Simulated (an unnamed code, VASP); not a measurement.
# Te in VASP and in the unnamed code

```xyz
3
Lattice="4.5167 0.0000 0.0000 -2.2583 3.9115 0.0000 0.0000 0.0000 6.0030" Properties=species:S:1:pos:R:3 pbc="T T T"
Te    3.3649    0.0000    2.0010
Te   -1.6825    2.9141    4.0020
Te    0.5759    0.9974    0.0000
```

Change from the starting cell: volume scaled by 1.04, PAW files.

Alike in both runs: task electric field gradients; functional PBE; k mesh 9 × 9 × 6; occupations fermi-dirac, width 0.08 eV; no spin polarisation.

|  | VASP | unnamed code |
| --- | --- | --- |
| version | VASP 6.6.1 | unnamed code |
| potentials or method | VASP PAW PBE potentials, release 64 (Te) | PAW with the unnamed code's default frozen-core files, scalar-relativistic |
| plane-wave cutoff (eV) | 520 | 420 |
| valence electrons in the cell | 18 | 48 |

```tsv
	VASP	unnamed code	unnamed code less VASP
pressure (GPa)	1.1	1.1	-0.02
traceless stress, the component that is largest in VASP (GPa)	0.06	0.03	-0.025
rms of the force components (eV/Å)	0.209	0.201	-0.0081
size of Vzz on the site where it differs most (V/Å²)	576.6	605.1	+28.48
```

Atom by atom the forces differ by 0.008 eV/Å (rms over components). VASP's potentials hold 18 valence electrons a cell and the unnamed code's 48, so a difference there can come from the potentials and not from the codes.

Neither program's run includes spin-orbit coupling.

How long it took:

- unnamed code: 10 s of wall time on 1 thread of an Intel Xeon 6975P-C (Granite Rapids), started by `dft run input.yaml --threads 1 --pin off --max-ram 4096MiB --backend cpu --events-out ev --progress --plain --runs-dir out`.

Each run was timed once on a host shared with other jobs, which can slow it. A run may also have computed things that aren't shown. The unnamed code was a development build. These times show the scale of the cost.
